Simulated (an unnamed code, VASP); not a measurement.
# CaF2: VASP beside the unnamed code

```xyz
36
Lattice="7.7348 0.0000 0.0000 -3.8674 6.6985 0.0000 0.0000 0.0000 27.8805" Properties=species:S:1:pos:R:3 pbc="T T T"
F     1.9337    3.3493    8.0000
F     3.8674    0.0000    8.0000
F    -1.9337    3.3493    8.0000
F     0.0000    0.0000    8.0000
F     3.8674    2.2328    9.5789
F     1.9337    5.5821    9.5789
F     0.0000    2.2328    9.5789
F    -1.9337    5.5821    9.5789
F     3.8674    4.4657   11.1577
F     5.8011    1.1164   11.1577
F     0.0000    4.4657   11.1577
F     1.9337    1.1164   11.1577
F    -1.9312    3.3497   12.7462
F     0.0039    0.0019   12.7466
F     1.9288    3.3425   12.7487
F     3.8647    0.0002   12.7476
F    -1.9363    5.5746   14.3047
F    -0.0090    2.2299   14.3184
F     1.9392    5.5766   14.2927
F     3.8728    2.2402   14.3054
F     0.0122    4.4744   15.9190
F     1.9452    1.1112   15.9133
F     3.8583    4.4732   15.9255
F     5.7862    1.0883   15.9082
Ca    1.9337    1.1164    8.7894
Ca    0.0000    4.4657    8.7894
Ca    5.8011    1.1164    8.7894
Ca    3.8674    4.4657    8.7894
Ca    3.8678    2.2332   11.9502
Ca    1.9339    5.5807   11.9477
Ca   -0.0016    2.2323   11.9516
Ca   -1.9336    5.5809   11.9453
Ca   -1.9370    3.3574   15.1119
Ca    0.0049   -0.0066   15.1011
Ca    1.9339    3.3482   15.1056
Ca    3.8644   -0.0066   15.0973
```

Alike in both runs: task single point; functional PBE; dispersion D3(BJ); k mesh 3 × 3 × 1; occupations gaussian, width 0.05 eV; no spin polarisation.

|  | VASP | unnamed code |
| --- | --- | --- |
| version | VASP 6.6.1 | unnamed code |
| potentials or method | VASP PAW PBE potentials, release 64 (F, Ca_sv) | scalar-relativistic, plane waves, PAW |
| plane-wave cutoff (eV) | 520 | 420 |
| valence electrons in the cell | 288 | 288 |

The unnamed code gave:

| Quantity | Value |
| --- | --- |
| gap on the k mesh at the Fermi level (eV) | 6.62 |
| least direct gap on the mesh (eV) | 6.62 |
| rms of the force components (eV/Å) | 0.041 |

Task: Estimate VASP's values.

Result: gap on the k mesh at the Fermi level (eV): 6.61; least direct gap on the mesh (eV): 6.61; rms of the force components (eV/Å): 0.042.

Time and hardware:

|  | VASP | unnamed code |
| --- | --- | --- |
| wall time | not given | 56 s |
| run on | 4 cores (one MPI rank each) | 4 threads |
| processor | AMD EPYC 7R13 (Zen 3) | Arm Neoverse V2 |
| launch command | `mpirun -np 4 vasp_std > vasp.out` | `dft run input.yaml --threads 4 --pin off --max-ram 10240MiB --backend cpu --events-out ev --progress --plain --runs-dir out` |

Each run was timed once on a shared host, so it is rough. A time includes anything else that the run computed. The unnamed code was a development build. These times show the scale of the cost.
